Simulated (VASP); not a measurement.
# Si16O31 (a cell with a defect) in VASP: single point with PBE+D3(BJ)

Aim: the single point of Si16O31 (a cell with a defect) with PBE+D3(BJ).

Program: VASP 6.6.1. These are calculated values, not measurements. Logs are shortened: lines on timing, memory, paths and dates and some standing lists are left out, and cuts for length are marked.

## (1) The cell of the first run

The cell holds a defect, 47 atoms: a = 8.753 Å, b = 8.753 Å, c = 7.137 Å, α = 89.64°, β = 89.64°, γ = 89.94°.

## (2) Single point, PBE+D3(BJ), collinear spin

Contents of INCAR:

```
ALGO = Normal ; EDIFF = 1E-6
ENCUT = 520 ; GGA = PE
GGA_COMPAT = False ; ISIF = 2
ISMEAR = 0 ; ISPIN = 2
IVDW = 12 ; LASPH = True
LCHARG = False ; LORBIT = 11
LREAL = Auto ; LWAVE = False
MAGMOM = 0 0 0 0 0 0 0 0 0 0 0 0 0 0 0 0 0 0 0 0 0 0 0 0 0 0 0 0 0 0 0 0 0 0 0 0 0 0 0 0 0 0 1 0 0 0 0 ; NBANDS = 158
NELECT = 249.0 ; NELM = 200
PREC = Accurate ; SIGMA = 0.02
```

Contents of KPOINTS:

```
k-points
0
Gamma
  1 1 2
```

Contents of POSCAR:

```
Si16O31
1.0
    0.0548780000      6.1861500000      6.1928800000
    0.0548780000     -6.1861500000      6.1928800000
    7.1366000000      0.0000000000      0.0000000000
Si O
16 31
Direct
    0.1786763711      0.8910195393      0.6471159603
    0.3554325364      0.0784286135      0.1045272769
    0.3191629248      0.6006771160      0.8579212872
    0.1441688840      0.4232772661      0.4005596657
    0.3627900445      0.1780643643      0.5168354488
    0.5705764113      0.3862613053      0.7362238874
    0.1316091015      0.3196526061      0.9924208848
    0.9302797625      0.1090412583      0.7679076230
    0.6793188536      0.3971790500      0.1444253871
    0.8541966355      0.5755280939      0.5997363340
    0.8194530964      0.1032358901      0.3480005454
    0.6434877835      0.9271686369      0.8965247673
    0.8711026086      0.6812326041      0.0085715823
    0.0774346522      0.8866608010      0.2373746867
    0.6381100927      0.8227165438      0.4733614838
    0.4279873084      0.6091946384      0.2651182277
    0.7582502169      0.2538340359      0.2465899006
    0.5084520430      0.0153340720     -0.0029945412
    0.0188308519      0.7394229547      0.1216819637
    0.4840867751      0.7587173412      0.3795651260
    0.5970899764      0.3378309196      0.9545305577
    0.4052216538      0.1636893631      0.2949161793
    0.8819966290      0.1474627066      0.5573292659
    0.0903053720      0.3349549244      0.2124555542
    0.3121379799      0.0138054180      0.6022756042
    0.2416758413      0.9370655214      0.1507532179
    0.1797139359      0.4836935002      0.9058270834
    0.2651062891      0.5569631317      0.3498592762
    0.2716378029      0.1987395303      0.9631254753
    0.0488207180      0.9695787583      0.7877310669
    0.2198405446      0.2965984437      0.5418205290
    0.4439684507      0.5217469248      0.7184447429
    0.2505795717      0.7483882742      0.7547734785
   -0.0016648778      0.4970994899      0.5011121469
    0.5145374372      0.2344056226      0.6263664769
    0.0928522564      0.8405931800      0.4572210621
    0.9079097729      0.6647264346      0.7874282655
    0.4101359525      0.6546133798      0.0445605132
    0.6047886724      0.8594611985      0.6960020948
    0.8106949121      0.5221177673      0.0947139524
    0.7312796702      0.4434295242      0.6493310499
    0.6809936693      0.9828227631      0.3735961452
    0.9767354520      0.2577035422      0.8851483004
    0.7783245661      0.7021571356      0.4586531132
    0.5526859466      0.4718910529      0.2846120231
    0.7355311815      0.8130517033      0.0315027433
    0.9558755196      0.0285849088      0.2214446843
```

Potentials or basis: VASP PAW PBE potentials, release 64 (Si, O).

On the command line:

```sh
$ cat potpaw_PBE.64/Si/POTCAR potpaw_PBE.64/O/POTCAR > POTCAR
$ mpirun -np 1 vasp_std > vasp.out
```

OUTCAR:

```text
EDIFF = 1E-6
   ENCUT = 520
   GGA = PE
   ISIF = 2
   ISMEAR = 0
   ISPIN = 2
   IVDW = 12
   LASPH = True
   LORBIT = 11
   LREAL = Auto
   NELECT = 249.0
   NELM = 200
   PREC = Accurate
 IVDW          = 12

 ion  position               nearest neighbor table
   1  0.179  0.891  0.647-  33 1.59  25 1.62  36 1.62  30 1.66   8 3.02  14 3.06   5 3.12
   2  0.355  0.078  0.105-  22 1.62  26 1.62  29 1.63  18 1.64   7 2.99   5 3.08  14 3.10
   3  0.319  0.601  0.858-  33 1.60  27 1.63  38 1.63  32 1.63   6 3.02  16 3.07   7 3.10
   4  0.144  0.423  0.401-  34 1.60  28 1.62  24 1.63  31 1.64   5 2.99   7 3.06  16 3.12
   5  0.363  0.178  0.517-  25 1.62  35 1.62  22 1.63  31 1.63   4 2.99   6 3.03   2 3.08   1 3.12

   6  0.571  0.386  0.736-  41 1.61  35 1.63  32 1.63  21 1.63   3 3.02   5 3.03   9 3.07  10 3.13

   7  0.132  0.320  0.992-  27 1.61  24 1.62  29 1.63  43 1.65   2 2.99   8 3.03   4 3.06   3 3.10

   8  0.930  0.109  0.768-  23 1.60  43 1.61  30 1.61   1 3.02   7 3.03  12 3.11
   9  0.679  0.397  0.144-  17 1.61  40 1.62  21 1.63  45 1.63  16 3.00   6 3.07  13 3.15
  10  0.854  0.576  0.600-  34 1.60  41 1.62  37 1.63  44 1.64  15 3.01  13 3.07   6 3.13
  11  0.819  0.103  0.348-  17 1.59  42 1.62  47 1.63  23 1.64  14 3.05  15 3.05
  12  0.643  0.927  0.897-  18 1.58  39 1.59  46 1.60  13 3.04   8 3.11
  13  0.871  0.681  0.009-  40 1.61  19 1.61  37 1.62  46 1.66  12 3.04  14 3.04  10 3.07   9 3.15

  14  0.077  0.887  0.237-  19 1.62  26 1.62  36 1.62  47 1.64  13 3.04  11 3.05   1 3.06   2 3.10

  15  0.638  0.823  0.473-  42 1.61  20 1.61  44 1.62  39 1.65  10 3.01  16 3.03  11 3.05
  16  0.428  0.609  0.265-  28 1.61  20 1.63  45 1.63  38 1.63   9 3.00  15 3.03   3 3.07   4 3.12
[... 30 lines left out ...]
  46  0.736  0.813  0.032-  12 1.60  13 1.66
  47  0.956  0.029  0.221-  11 1.63  14 1.64

  LATTYP: Found a base centered monoclinic cell.
 ALAT       =    12.3862462900
 B/A-ratio  =     0.9988740503
 C/A-ratio  =     0.5761713301
 COS(beta)  =    -0.0088611188

  Lattice vectors:

 A1 = (  -0.0548780000,  -6.1861500000,  -6.1928800000)
 A2 = (  -0.0548780000,   6.1861500000,  -6.1928800000)
 A3 = (   7.1366000000,   0.0000000000,   0.0000000000)

Analysis of symmetry for initial positions (statically):
=====================================================================
 Subroutine PRICEL returns:
 Original cell was already a primitive cell.

 Routine SETGRP: Setting up the symmetry group for a
 base centered monoclinic supercell.

 Subroutine GETGRP returns: Found  1 space group operations
 (whereof  1 operations were pure point group operations)
 out of a pool of  4 trial point group operations.

The static configuration has the point symmetry C_1 .

Analysis of symmetry for dynamics (positions and initial velocities):
=====================================================================
 Subroutine PRICEL returns:
 Original cell was already a primitive cell.

 Routine SETGRP: Setting up the symmetry group for a
 base centered monoclinic supercell.

 Subroutine GETGRP returns: Found  1 space group operations
 (whereof  1 operations were pure point group operations)
 out of a pool of  4 trial point group operations.

The dynamic configuration has the point symmetry C_1 .

Analysis of structural, dynamic, and magnetic symmetry:
=====================================================================
 Subroutine PRICEL returns:
 Original cell was already a primitive cell.

 Routine SETGRP: Setting up the symmetry group for a
 base centered monoclinic supercell.

 Subroutine GETGRP returns: Found  1 space group operations
 (whereof  1 operations were pure point group operations)
 out of a pool of  4 trial point group operations.

The overall configuration has the point symmetry C_1 .

 Subroutine INISYM returns: Found  1 space group operations
 (whereof  1 operations are pure point group operations),
 and found     1 'primitive' translations

----------------------------------------------------------------------------------------

                                     Primitive cell

  volume of cell :     546.8075

  direct lattice vectors                    reciprocal lattice vectors
     0.054878000  6.186150000  6.192880000     0.000000000  0.080825716  0.080737880
     0.054878000 -6.186150000  6.192880000     0.000000000 -0.080825716  0.080737880
     7.136600000  0.000000000  0.000000000     0.140122748  0.000000000 -0.001241693

[... 140 lines left out ...]
 SYSTEM =  unknown system
   PREC   = accura    normal or accurate (medium, high low for compatibility)
   ISTART =      0    job   : 0-new  1-cont  2-samecut
   ICHARG =      2    charge: 1-file 2-atom 10-const
   ISPIN  =      2    spin polarized calculation?
   LNONCOLLINEAR =      F non collinear calculations
   LSORBIT =      F    spin-orbit coupling
   LASPH  =      T    aspherical Exc in radial PAW
   ENCUT  =  520.0 eV  38.22 Ry    6.18 a.u.  16.28 16.28 13.27*2*pi/ulx,y,z
   NELM   =    200;   NELMIN=  2; NELMDL= -5     # of ELM steps
   EDIFF  = 0.1E-05   stopping-criterion for ELM
   LREAL  =      T    real-space projection
   EDIFFG = 0.1E-04   stopping-criterion for IOM
   NSW    =      0    number of steps for IOM
   IBRION =     -1    ionic relax: 0-MD 1-quasi-New 2-CG
   NFREE  =      0    steps in history (QN), initial steepest desc. (CG)
   ISIF   =      2    stress and relaxation
   ISYM   =      2    0-nonsym 1-usesym 2-fastsym
   POTIM  = 0.5000    time-step for ionic-motion
   TEBEG  =    0.0;   TEEND  =   0.0 temperature during run
   PSTRESS=    0.0 pullay stress
   NELECT =     249.0000    total number of electrons
   NUPDOWN=      -1.0000    fix difference up-down
   EMIN   =  10.00;   EMAX   =-10.00  energy-range for DOS
   EFERMI =   0.00;   METHOD = LEGACY
   ISMEAR =     0;   SIGMA  =   0.02  broadening in eV -4-tet -1-fermi 0-gaus
   EFERMI_NEDOS =   21; number of points for ismear=-14 and -15
   IALGO  =     38    algorithm
   IMIX   =      4    mixing-type and parameters
     AMIX     =   0.40;   BMIX     =  1.00
     AMIX_MAG =   1.60;   BMIX_MAG =  1.00
  volume/ion in A,a.u.               =      11.63        78.51
  Fermi-wavevector in a.u.,A,eV,Ry     =   1.259495  2.380100 21.583299  1.586328
  Thomas-Fermi vector in A             =   2.393052
   LORBIT       =     11    0 simple, 1 ext, 2 COOP (PROOUT), +10 PAW based schemes
   GGA     = PE    functional components
   LHFCALC =     F    Hartree Fock is set to
   AEXX    =    0.0000 exact exchange contribution
   IVDW    =    12    specifies the selected vdW correction
   LEPSILON=     F    determine dielectric tensor
   LRPA    =     F    only Hartree local field effects (RPA)
 spin polarized calculation
 Gauss-broadening in eV      SIGMA  =   0.02
  energy-cutoff  :      520.00
  volume of cell :      546.81
 maximum number of plane-waves:     14732
 NGX is ok and might be reduce to    70

 number of electron     248.9999992 magnetization       1.0002811

 Free energy of the ion-electron system (eV)
  ---------------------------------------------------
  ext. energy  EPLUGINS =         0.00000000
  ---------------------------------------------------
  free energy    TOTEN  =      -370.40963044 eV

  energy without entropy =     -370.40963044  energy(sigma->0) =     -370.40963044

 E-fermi :   3.0258     XC(G=0):  -9.7552

 val. band max:        2.8554124377   @ k =   0.0000   0.0000   0.5000
 cond. band min:       4.1713102097   @ k =   0.0000   0.0000   0.0000
 fundamental gap:      1.3158977720
 Fermi energy:         3.0258384832

 spin component 1

 k-point     1 :       0.0000    0.0000    0.0000
  band No.  band energies     occupation
      1     -17.4608      1.00000
      2     -17.0366      1.00000
      3     -16.8728      1.00000
      4     -16.8079      1.00000
      5     -16.6825      1.00000
      6     -16.6040      1.00000
[... 267 lines left out ...]
    135      10.8495      0.00000
    136      10.9173      0.00000
 Fermi energy:         3.0258384832

 spin component 2

 k-point     1 :       0.0000    0.0000    0.0000
  band No.  band energies     occupation
      1     -17.4343      1.00000
      2     -16.9903      1.00000
      3     -16.8468      1.00000
      4     -16.7884      1.00000
      5     -16.6567      1.00000
      6     -16.5830      1.00000
[... 267 lines left out ...]
    135      10.8817      0.00000
    136      10.9444      0.00000
 [bands above 136 left out]

------------------------ aborting loop because EDIFF is reached ----------------------------------------

 Edisp (eV)   -7.60124

 E8    (eV) :    -2.6302

  FORCE on cell =-STRESS in cart. coord.  units (eV):
  Direction    XX          YY          ZZ          XY          YZ          ZX
  --------------------------------------------------------------------------------------
  -------------------------------------------------------------------------------------
  Total      -3.44946    -2.45912    -6.14890     1.31206    -2.14695     2.62920
  in kB     -10.10712    -7.20536   -18.01662     3.84440    -6.29068     7.70371
  external pressure =      -11.78 kB  Pullay stress =        0.00 kB

 VOLUME and BASIS-vectors are now :
 -----------------------------------------------------------------------------
  energy-cutoff  :      520.00
  volume of cell :      546.81
      direct lattice vectors                 reciprocal lattice vectors
     0.054878000  6.186150000  6.192880000     0.000000000  0.080825716  0.080737880
     0.054878000 -6.186150000  6.192880000     0.000000000 -0.080825716  0.080737880
     7.136600000  0.000000000  0.000000000     0.140122748  0.000000000 -0.001241693

 POSITION                                       TOTAL-FORCE (eV/Angst)
 -----------------------------------------------------------------------------------
      4.67691     -4.40666      6.62450         0.045400      0.049186     -0.025486
      0.76978      1.71359      2.68685        -0.047232      0.070607      0.031287
      6.17312     -1.74149      5.69646        -0.039803     -0.064458      0.014668
      2.88977     -1.72661      3.51413         0.029321     -0.064044     -0.020616
      3.71813      1.14274      3.34945         0.015996      0.047027      0.007275
      5.30664      1.14020      5.92558        -0.033381      0.044816     -0.009818
[... 39 lines left out ...]
      0.30981     -0.47955      9.59019         0.010930      0.048066      0.000860
      1.63439      5.73636      6.09665        -0.003447      0.009042     -0.002637
 -----------------------------------------------------------------------------------
    total drift:                                0.013428     -0.003634      0.012704

  FREE ENERGIE OF THE ION-ELECTRON SYSTEM (eV)
  ---------------------------------------------------
  free  energy   TOTEN  =      -378.0108659778 eV

  energy  without entropy=     -378.0108659778  energy(sigma->0) =     -378.01086598

 total charge

# of ion       s       p       d       tot
------------------------------------------
    1        0.635   0.982   0.000   1.618
    2        0.635   0.974   0.000   1.609
    3        0.637   0.984   0.000   1.621
    4        0.638   0.990   0.000   1.629
    5        0.641   0.981   0.000   1.622
    6        0.642   0.988   0.000   1.630
[... 39 lines left out ...]
   46        1.557   3.652   0.000   5.209
   47        1.551   3.672   0.000   5.223
--------------------------------------------------
tot         58.295 129.984   0.000 188.279

 magnetization (x)

# of ion       s       p       d       tot
------------------------------------------
    1        0.001   0.002   0.000   0.004
    2        0.001   0.001   0.000   0.003
    3        0.000   0.000   0.000   0.001
    4       -0.000  -0.000   0.000  -0.000
    5        0.000  -0.000   0.000   0.000
    6        0.000   0.000   0.000   0.000
[... 39 lines left out ...]
   46        0.003   0.050   0.000   0.053
   47        0.001   0.005   0.000   0.006
--------------------------------------------------
tot          0.098   0.364   0.000   0.461
```

Wall time 21 min (1 thread of Oxide Virtual Turin-like, shared host); peak memory 0.82 GiB.

Results:

```
Free energy                                           : -378.0109 eV
Largest force                                         : 0.091 eV/Å
Net moment                                            : 1.00 μB per cell
Site moments                                          : Si +0.00, -0.00, +0.10, +0.07 (each value once); O +0.00, +0.02, +0.05, +0.04, -0.00, +0.03, +0.01 (each value once) μB
Valence electrons inside the program's atomic spheres : Si 1.62, 1.61, 1.63, 1.60 (each value once); O 5.27, 5.24, 5.23, 5.22, 5.25, 5.21 (each value once)
Dispersion energy per atom                            : -0.162 eV
```

Forces in eV/Å, atoms in the order of the input:
```
Si   0.045  0.049 -0.025
Si  -0.047  0.071  0.031
Si  -0.040 -0.064  0.015
Si   0.029 -0.064 -0.021
Si   0.016  0.047  0.007
Si  -0.033  0.045 -0.010
Si  -0.027 -0.042 -0.032
Si   0.014 -0.051 -0.017
Si   0.035  0.066 -0.006
Si  -0.034  0.060  0.019
Si  -0.017 -0.066  0.037
Si   0.015 -0.052  0.008
Si   0.031  0.025  0.015
Si  -0.020  0.045 -0.016
Si   0.006 -0.057 -0.011
Si   0.029 -0.049  0.007
O   -0.003 -0.009 -0.003
O    0.019 -0.025 -0.011
O    0.003 -0.016  0.002
O   -0.008  0.013 -0.005
O   -0.002 -0.011  0.010
O    0.016 -0.009 -0.004
O   -0.028  0.003 -0.021
O    0.010  0.009  0.016
O   -0.006 -0.018 -0.005
O    0.008 -0.016  0.003
O    0.002  0.016  0.016
O   -0.007  0.020 -0.004
O   -0.001 -0.002  0.000
O   -0.004  0.029  0.000
O    0.002  0.000 -0.004
O    0.006  0.010  0.003
O    0.001  0.003 -0.004
O   -0.001 -0.001 -0.002
O    0.006 -0.010  0.001
O   -0.006 -0.008  0.006
O   -0.006 -0.008 -0.012
O   -0.001  0.011 -0.002
O   -0.046  0.019  0.002
O   -0.008 -0.016 -0.020
O    0.012 -0.019  0.005
O    0.008  0.012  0.010
O    0.020  0.007  0.019
O    0.007  0.005 -0.003
O    0.000 -0.006  0.008
O    0.011  0.048  0.001
O   -0.003  0.009 -0.003
```

Caveat: the k points lie up to 0.72 Å⁻¹ apart; the cell carries a net charge on a neutralising background, which shifts energy and pressure; the cell is charged against a uniform background, so pressure and absolute levels hang on convention.
